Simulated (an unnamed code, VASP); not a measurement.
One calculation of AlGaN2, two programs

File POSCAR:

```
AlGaN2
1.0
    2.8778610319      0.0000000000      0.0000000000
    0.0000000000      2.8778610319      0.0000000000
    0.0000000000      0.0000000000      5.2694033572
Al Ga N
1 1 2
Direct
    0.5000000000      0.5000000000      0.5000000000
    0.0000000000      0.0000000000      0.0000000000
    0.5000000000      0.0000000000      0.7382648100
    0.0000000000      0.5000000000      0.2617351900
```

The input INCAR.step1:

```
  PREC = Accurate
  ENCUT = 1460
  ISMEAR = 0
  SIGMA = 0.05
  LREAL = False
  LASPH = True
  NELM = 120
  NBANDS = 21
  GGA = PE
  ALGO = Normal
  EDIFF = 1E-5
  LWAVE = True
  LCHARG = False
  GGA_COMPAT = False
```

INCAR.step2

```
  PREC = Accurate
  ENCUT = 1460
  EDIFF = 1E-6
  ISMEAR = 0
  SIGMA = 0.05
  LREAL = False
  LASPH = True
  NELM = 120
  ALGO = Normal
  ISIF = 2
  LWAVE = False
  LCHARG = True
  METAGGA = R2SCAN
  LMIXTAU = True
  LELF = True
  LVHAR = True
  NBANDS = 21
  ISTART = 1
  GGA_COMPAT = False
```

Contents of KPOINTS:

```
Automatic mesh
0
Gamma
  8 8 6
```

Input for the unnamed code:

```yaml
crystal:
  lattice:
    - [2.8778610319, 0.0, 0.0]
    - [0.0, 2.8778610319, 0.0]
    - [0.0, 0.0, 5.2694033572]
  atoms:
    - { symbol: Al, position: [0.5, 0.5, 0.5] }
    - { symbol: Ga, position: [0.0, 0.0, 0.0] }
    - { symbol: "N", position: [0.5, 0.0, 0.73826481] }
    - { symbol: "N", position: [0.0, 0.5, 0.26173519] }
basis:
  ecutwfc: 500
kpoints:
  mp_grid: { grid: [8, 8, 6] }
hamiltonian:
  xc: r2scan
scf:
  occupations: { method: gaussian, width: 0.05 }
output:
  forces: true
  stress: true
  eigenvalues: true
```

Alike in both runs: task single point; functional r2SCAN; k mesh 8 × 8 × 6; occupations gaussian, width 0.05 eV; no spin polarisation.

```csv
,VASP,unnamed code
version,VASP 6.6.1,unnamed code
potentials or method,"VASP PAW PBE potentials, release 64 (Al, Ga_d, N_h)","scalar-relativistic, plane waves, PAW"
plane-wave cutoff (eV),1460,500
valence electrons in the cell,26,26
```

```tsv
	VASP	unnamed code	unnamed code less VASP
gap on the k mesh at the Fermi level (eV)	1.95	1.94	-0.004
least direct gap on the mesh (eV)	2.07	2.06	-0.005
pressure (GPa)	-3.4	-3.6	-0.20
traceless stress, the component that is largest in VASP (GPa)	-43.53	-43.65	-0.120
rms of the force components (eV/Å)	0.107	0.146	+0.0389
```

VASP's potentials were made for PBE, not for r2SCAN. Atom by atom the forces differ by 0.039 eV/Å (rms over components).

Cost of the runs:

- unnamed code: 4.7 s of wall time on 1 thread of an Intel Xeon 6975P-C (Granite Rapids), started by `dft run input.yaml --threads 1 --pin off --max-ram 2560MiB --backend cpu --events-out ev --progress --plain --runs-dir out`.

Each run was timed once on a host shared with other jobs, which can slow it. A run may also have computed things that aren't shown. The unnamed code was a development build. These times show the scale of the cost.
